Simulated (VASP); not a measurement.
# FeS2 (Pnnm) in VASP: a series of runs

The runs below take FeS2 through single point, with PBE, LDA.

Everything below comes from runs of VASP 6.6.1. Logs are shortened: lines on timing, memory, paths and dates and some standing lists are left out, and cuts for length are marked.

### 1 The cell of the first run

Symmetry: Pnnm, No. 58, orthorhombic system. The conventional cell has a = 4.431 Å, b = 5.401 Å, c = 3.379 Å, α = 90.00°, β = 90.00°, γ = 90.00°. Within 2.9 Å of Fe (site symmetry 2/m) lie 6 S at 2.23 to 2.25 Å. Within 3.6 Å of S (site symmetry m) lie 12 S at 2.22 to 3.38 Å and 6 Fe at 2.23 to 3.60 Å.

### 2 Single point, PBE

File INCAR:

```
  ALGO = Normal
  EDIFF = 1E-6
  ENCUT = 690
  GGA = PE
  GGA_COMPAT = False
  ISIF = 2
  ISMEAR = -1
  LASPH = True
  LCHARG = True
  LELF = True
  LREAL = False
  LVHAR = True
  LWAVE = False
  NBANDS = 37
  NELM = 120
  PREC = Accurate
  SIGMA = 0.02
```

File KPOINTS:

```
k-points
0
Gamma
  6 6 8
```

File POSCAR:

```
FeS2
1.0
    4.4308097358      0.0000000000      0.0000000000
    0.0000000000      5.4005600319      0.0000000000
    0.0000000000      0.0000000000      3.3792372752
Fe S
2 4
Direct
    0.5000000000      0.5000000000      0.5000000000
    0.0000000000      0.0000000000      0.0000000000
    0.2990462953      0.8778423373      0.5000000000
    0.7009537047      0.1221576627      0.5000000000
    0.2009537047      0.3778423373      0.0000000000
    0.7990462953      0.6221576627      0.0000000000
```

Potentials or basis: VASP PAW PBE potentials, release 64 (Fe_sv, S).

The run is started by

```console
cat potpaw_PBE.64/Fe_sv/POTCAR potpaw_PBE.64/S/POTCAR > POTCAR
mpirun -np 1 vasp_std > vasp.out
```

OUTCAR:

```text
EDIFF = 1E-6
   ENCUT = 690
   GGA = PE
   ISIF = 2
   ISMEAR = -1
   LASPH = True
   LREAL = False
   NELM = 120
   PREC = Accurate

 ion  position               nearest neighbor table
   1  0.500  0.500  0.500-   3 2.23   4 2.23   5 2.25   6 2.25   5 2.25   6 2.25
   2  0.000  0.000  0.000-   5 2.23   6 2.23   3 2.25   4 2.25   3 2.25   4 2.25
   3  0.299  0.878  0.500-   4 2.22   1 2.23   2 2.25   2 2.25
   4  0.701  0.122  0.500-   3 2.22   1 2.23   2 2.25   2 2.25
   5  0.201  0.378  0.000-   6 2.22   2 2.23   1 2.25   1 2.25
   6  0.799  0.622  0.000-   5 2.22   2 2.23   1 2.25   1 2.25

  LATTYP: Found a simple orthorhombic cell.
 ALAT       =     3.3792372752
 B/A-ratio  =     1.3111863344
 C/A-ratio  =     1.5981594638

  Lattice vectors:

 A1 = (   0.0000000000,   0.0000000000,   3.3792372752)
 A2 = (   4.4308097358,   0.0000000000,   0.0000000000)
 A3 = (   0.0000000000,   5.4005600319,   0.0000000000)

Analysis of symmetry for initial positions (statically):
=====================================================================
 Subroutine PRICEL returns:
 Original cell was already a primitive cell.

 Routine SETGRP: Setting up the symmetry group for a
 simple orthorhombic supercell.

 Subroutine GETGRP returns: Found  8 space group operations
 (whereof  4 operations were pure point group operations)
 out of a pool of  8 trial point group operations.

The static configuration has the point symmetry C_2h.
 The point group associated with its full space group is D_2h.

Analysis of symmetry for dynamics (positions and initial velocities):
=====================================================================
 Subroutine PRICEL returns:
 Original cell was already a primitive cell.

 Routine SETGRP: Setting up the symmetry group for a
 simple orthorhombic supercell.

 Subroutine GETGRP returns: Found  8 space group operations
 (whereof  4 operations were pure point group operations)
 out of a pool of  8 trial point group operations.

The dynamic configuration has the point symmetry C_2h.
 The point group associated with its full space group is D_2h.

 Subroutine INISYM returns: Found  8 space group operations
 (whereof  4 operations are pure point group operations),
 and found     1 'primitive' translations

----------------------------------------------------------------------------------------

                                     Primitive cell

  volume of cell :      80.8613

  direct lattice vectors                    reciprocal lattice vectors
     4.430809736  0.000000000  0.000000000     0.225692381  0.000000000  0.000000000
     0.000000000  5.400560032  0.000000000     0.000000000  0.185165982  0.000000000
     0.000000000  0.000000000  3.379237275     0.000000000  0.000000000  0.295924766

  length of vectors
     4.430809736  5.400560032  3.379237275     0.225692381  0.185165982  0.295924766

  position of ions in fractional coordinates (direct lattice)
     0.500000000  0.500000000  0.500000000
     0.000000000  0.000000000  0.000000000
     0.299046295  0.877842337  0.500000000
     0.700953705  0.122157663  0.500000000
     0.200953705  0.377842337  0.000000000
     0.799046295  0.622157663  0.000000000

  ion indices of the primitive-cell ions
   primitive index   ion index
                 1           1
                 2           2
                 3           3
                 4           4
                 5           5
                 6           6

----------------------------------------------------------------------------------------

 KPOINTS: k-points

Automatic generation of k-mesh.
 Grid dimensions read from file:
 generate k-points for:    6    6    8

 Generating k-lattice:

  Cartesian coordinates                     Fractional coordinates (reciprocal lattice)
     0.037615397  0.000000000  0.000000000     0.166666667  0.000000000  0.000000000
     0.000000000  0.030860997  0.000000000     0.000000000  0.166666667  0.000000000
     0.000000000  0.000000000  0.036990596     0.000000000  0.000000000  0.125000000

  Length of vectors
     0.037615397  0.030860997  0.036990596

  Shift w.r.t. Gamma in fractional coordinates (k-lattice)
     0.000000000  0.000000000  0.000000000

 Subroutine IBZKPT returns following result:
 ===========================================

 Found     80 irreducible k-points:

 Following reciprocal coordinates:
            Coordinates               Weight
  0.000000  0.000000  0.000000      1.000000
  0.166667  0.000000  0.000000      2.000000
  0.333333  0.000000  0.000000      2.000000
  0.500000  0.000000  0.000000      1.000000
  0.000000  0.166667  0.000000      2.000000
  0.166667  0.166667  0.000000      4.000000
[... 16 lines left out ...]
  0.333333  0.166667  0.125000      8.000000
  0.500000  0.166667  0.125000      4.000000
 [... further k-points ...]
   k-points           NKPTS =     80   k-points in BZ     NKDIM =     80   number of bands    NBANDS=     37
   number of dos      NEDOS =    301   number of ions     NIONS =      6
   total plane-waves  NPLWV =  57600
   dimension x,y,z NGX =    40 NGY =   48 NGZ =   30
   dimension x,y,z NGXF=    80 NGYF=   96 NGZF=   60
   ions per type =               2   4
   NGX,Y,Z   is equivalent  to a cutoff of  15.01, 14.78, 14.76 a.u.
   NGXF,Y,Z  is equivalent  to a cutoff of  30.02, 29.55, 29.52 a.u.
 SYSTEM =  unknown system
   PREC   = accura    normal or accurate (medium, high low for compatibility)
   ISTART =      0    job   : 0-new  1-cont  2-samecut
   ICHARG =      2    charge: 1-file 2-atom 10-const
   ISPIN  =      1    spin polarized calculation?
   LNONCOLLINEAR =      F non collinear calculations
   LSORBIT =      F    spin-orbit coupling
   LASPH  =      T    aspherical Exc in radial PAW
   ENCUT  =  690.0 eV  50.71 Ry    7.12 a.u.   9.49 11.57  7.24*2*pi/ulx,y,z
   NELM   =    120;   NELMIN=  2; NELMDL= -5     # of ELM steps
   EDIFF  = 0.1E-05   stopping-criterion for ELM
   LREAL  =      F    real-space projection
   EDIFFG = 0.1E-04   stopping-criterion for IOM
   NSW    =      0    number of steps for IOM
   IBRION =     -1    ionic relax: 0-MD 1-quasi-New 2-CG
   NFREE  =      0    steps in history (QN), initial steepest desc. (CG)
   ISIF   =      2    stress and relaxation
   ISYM   =      2    0-nonsym 1-usesym 2-fastsym
   POTIM  = 0.5000    time-step for ionic-motion
   TEBEG  =    0.0;   TEEND  =   0.0 temperature during run
   PSTRESS=    0.0 pullay stress
   NELECT =      56.0000    total number of electrons
   NUPDOWN=      -1.0000    fix difference up-down
   EMIN   =  10.00;   EMAX   =-10.00  energy-range for DOS
   EFERMI =   0.00;   METHOD = LEGACY
   ISMEAR =    -1;   SIGMA  =   0.02  broadening in eV -4-tet -1-fermi 0-gaus
   EFERMI_NEDOS =   21; number of points for ismear=-14 and -15
   IALGO  =     38    algorithm
   IMIX   =      4    mixing-type and parameters
     AMIX     =   0.40;   BMIX     =  1.00
     AMIX_MAG =   1.60;   BMIX_MAG =  1.00
  volume/ion in A,a.u.               =      13.48        90.95
  Fermi-wavevector in a.u.,A,eV,Ry     =   1.448407  2.737093 28.543433  2.097883
  Thomas-Fermi vector in A             =   2.566252
   LORBIT       =      0    0 simple, 1 ext, 2 COOP (PROOUT), +10 PAW based schemes
   GGA     = PE    functional components
   LHFCALC =     F    Hartree Fock is set to
   AEXX    =    0.0000 exact exchange contribution
   IVDW    =     0    specifies the selected vdW correction
   LEPSILON=     F    determine dielectric tensor
   LRPA    =     F    only Hartree local field effects (RPA)
 non-spin polarized calculation
  energy-cutoff  :      690.00
  volume of cell :       80.86
 maximum number of plane-waves:      3360
 NGX is ok and might be reduce to    40

 number of electron      56.0000011 magnetization

 Free energy of the ion-electron system (eV)
  ---------------------------------------------------
  ext. energy  EPLUGINS =         0.00000000
  ---------------------------------------------------
  free energy    TOTEN  =       -36.37035327 eV

  energy without entropy =      -36.37035327  energy(sigma->0) =      -36.37035327

 E-fermi :  10.1093     XC(G=0): -11.9123

 val. band max:        9.6158197740   @ k =   0.1667   0.0000   0.2500
 cond. band min:      10.5234915934   @ k =   0.0000   0.5000   0.5000
 fundamental gap:      0.9076718194
 Fermi energy:        10.1092502817

 k-point     1 :       0.0000    0.0000    0.0000
  band No.  band energies     occupation
      1     -76.9286      2.00000
      2     -76.9284      2.00000
      3     -43.1194      2.00000
      4     -43.1184      2.00000
      5     -42.9977      2.00000
      6     -42.9974      2.00000
[... 29 lines left out ...]
     36      15.4444      0.00000
     37      17.2550      0.00000

 k-point     2 :       0.1667    0.0000    0.0000
  band No.  band energies     occupation
      1     -76.9286      2.00000
      2     -76.9284      2.00000
      3     -43.1194      2.00000
      4     -43.1185      2.00000
      5     -42.9977      2.00000
      6     -42.9975      2.00000
[... 29 lines left out ...]
     36      15.7987      0.00000
     37      16.3336      0.00000

 k-point     3 :       0.3333    0.0000    0.0000
  band No.  band energies     occupation
      1     -76.9286      2.00000
      2     -76.9285      2.00000
      3     -43.1192      2.00000
      4     -43.1188      2.00000
      5     -42.9977      2.00000
      6     -42.9977      2.00000
[... 29 lines left out ...]
     36      15.2171      0.00000
     37      16.3515      0.00000
[... 761 lines left out ...]
 k-point    23 :       0.3333    0.1667    0.1250
  band No.  band energies     occupation
      1     -76.9285      2.00000
      2     -76.9284      2.00000
      3     -43.1190      2.00000
      4     -43.1186      2.00000
      5     -42.9975      2.00000
      6     -42.9974      2.00000
[... 29 lines left out ...]
     36      16.2401      0.00000
     37      16.8540      0.00000

 k-point    24 :       0.5000    0.1667    0.1250
  band No.  band energies     occupation
      1     -76.9284      2.00000
      2     -76.9284      2.00000
      3     -43.1189      2.00000
      4     -43.1189      2.00000
      5     -42.9975      2.00000
      6     -42.9975      2.00000
[... 29 lines left out ...]
     36      15.7576      0.00000
     37      17.3058      0.00000

 [... further k-points ...]

------------------------ aborting loop because EDIFF is reached ----------------------------------------

  FORCE on cell =-STRESS in cart. coord.  units (eV):
  Direction    XX          YY          ZZ          XY          YZ          ZX
  --------------------------------------------------------------------------------------
  -------------------------------------------------------------------------------------
  Total        0.1269619      0.1389091     -0.0960645      0.0000000      0.0000000      0.0000000
  in kB        2.5156103      2.7523314     -1.9034132      0.0000000      0.0000000      0.0000000
  external PRESSURE =       1.1215095 kB  Pullay stress =       0.0000000 kB

 VOLUME and BASIS-vectors are now :
 -----------------------------------------------------------------------------
  energy-cutoff  :      690.00
  volume of cell :       80.86
      direct lattice vectors                 reciprocal lattice vectors
     4.430809736  0.000000000  0.000000000     0.225692381  0.000000000  0.000000000
     0.000000000  5.400560032  0.000000000     0.000000000  0.185165982  0.000000000
     0.000000000  0.000000000  3.379237275     0.000000000  0.000000000  0.295924766

 POSITION                                       TOTAL-FORCE (eV/Angst)
 -----------------------------------------------------------------------------------
      2.21540      2.70028      1.68962         0.000000      0.000000      0.000000
      0.00000      0.00000      0.00000         0.000000      0.000000      0.000000
      1.32502      4.74084      1.68962        -0.271510     -0.143427      0.000000
      3.10579      0.65972      1.68962         0.271510      0.143427      0.000000
      0.89039      2.04056      0.00000         0.271510     -0.143427      0.000000
      3.54042      3.36000      0.00000        -0.271510      0.143427      0.000000
 -----------------------------------------------------------------------------------
    total drift:                                0.000000      0.000000     -0.000000

  FREE ENERGIE OF THE ION-ELECTRON SYSTEM (eV)
  ---------------------------------------------------
  free  energy   TOTEN  =       -36.3703532690 eV

  energy  without entropy=      -36.3703532690  energy(sigma->0) =      -36.37035327
```

Run time: 4.5 min. Hardware: 1 thread of AMD EPYC 7R13 (Zen 3), shared host; peak memory 0.38 GiB.

Results:

```yaml
Free_energy: -36.3704 eV
Pressure: 0.1 GPa
Largest_force: 0.307 eV/Å
Band_gap_on_the_k_mesh: 0.91 eV (least direct gap 1.20 eV)
```

Forces in eV/Å, atoms in the order of the input:
```
Fe   0.000  0.000  0.000
Fe   0.000  0.000  0.000
S   -0.272 -0.143  0.000
S    0.272  0.143  0.000
S    0.272 -0.143  0.000
S   -0.272  0.143  0.000
```

### 3 Single point, LDA

This run uses another cell than the first one, of 12.70 Å³/atom.

File INCAR:

```
ALGO = Normal ; EDIFF = 1E-6
ENCUT = 690 ; GGA = CA
GGA_COMPAT = False ; ISIF = 2
ISMEAR = -1 ; LASPH = True
LCHARG = True ; LELF = True
LREAL = False ; LVHAR = True
LWAVE = False ; NBANDS = 37
NELM = 120 ; PREC = Accurate
SIGMA = 0.02
```

File KPOINTS:

```
k-points
0
Gamma
  6 4 8
```

File POSCAR:

```
FeS2
1.0
    4.3349667597      0.0000000000      0.0000000000
    0.0000000000      5.2944196261      0.0000000000
    0.0000000000      0.0000000000      3.3197438578
Fe S
2 4
Direct
    0.5000000000      0.5000000000      0.5000000000
    0.0000000000      0.0000000000      0.0000000000
    0.2922334536      0.8739085738      0.5000000000
    0.7077665464      0.1260914262      0.5000000000
    0.2077665464      0.3739085738      0.0000000000
    0.7922334536      0.6260914262      0.0000000000
```

Potentials or basis: VASP PAW LDA potentials, release 64 (Fe_sv, S).

The run is started by

```console
cat potpaw_LDA.64/Fe_sv/POTCAR potpaw_LDA.64/S/POTCAR > POTCAR
mpirun -np 1 vasp_std > vasp.out
```

It took 6 min on 1 thread of Intel Xeon Platinum 8259CL at 2.50GHz (Skylake/Cascade Lake), shared host; peak memory 0.32 GiB.

Results (log left out):

```yaml
Free_energy: -42.2848 eV
Pressure: -0.4 GPa
Largest_force: 0.016 eV/Å
Band_gap_on_the_k_mesh: 0.96 eV (least direct gap 1.32 eV)
```

Forces on the atoms (eV/Å):
```
Fe   0.000  0.000  0.000
Fe   0.000  0.000  0.000
S    0.010  0.012  0.000
S   -0.010 -0.012  0.000
S   -0.010  0.012  0.000
S    0.010 -0.012  0.000
```

Levels at points of the mesh, in eV from the valence-band top:
```tsv
k point	band 26	band 27	band 28	band 29	band 30	band 31
(0.00, 0.00, 0.00)	-0.90	-0.90	-0.52	1.10	1.57	2.89
(0.50, 0.00, 0.00)	-0.76	-0.14	-0.14	1.93	1.93	2.00
(0.00, 0.50, 0.00)	-0.93	-0.38	-0.38	1.16	1.16	2.66
(0.50, 0.50, 0.00)	-1.25	-1.10	-1.10	1.58	1.58	2.19
(0.00, 0.00, 0.50)	-1.02	-0.51	-0.51	1.65	1.65	1.86
(0.50, 0.00, 0.50)	-0.87	-0.41	-0.41	1.62	1.62	1.99
(0.00, 0.50, 0.50)	-1.69	-0.46	-0.46	0.96	0.96	2.41
(0.50, 0.50, 0.50)	-0.70	-0.44	-0.44	1.64	1.64	2.29
```

A k mesh can miss the band edges. Spin polarisation is off, so any magnetic state and its effect on volume and gap are missing.
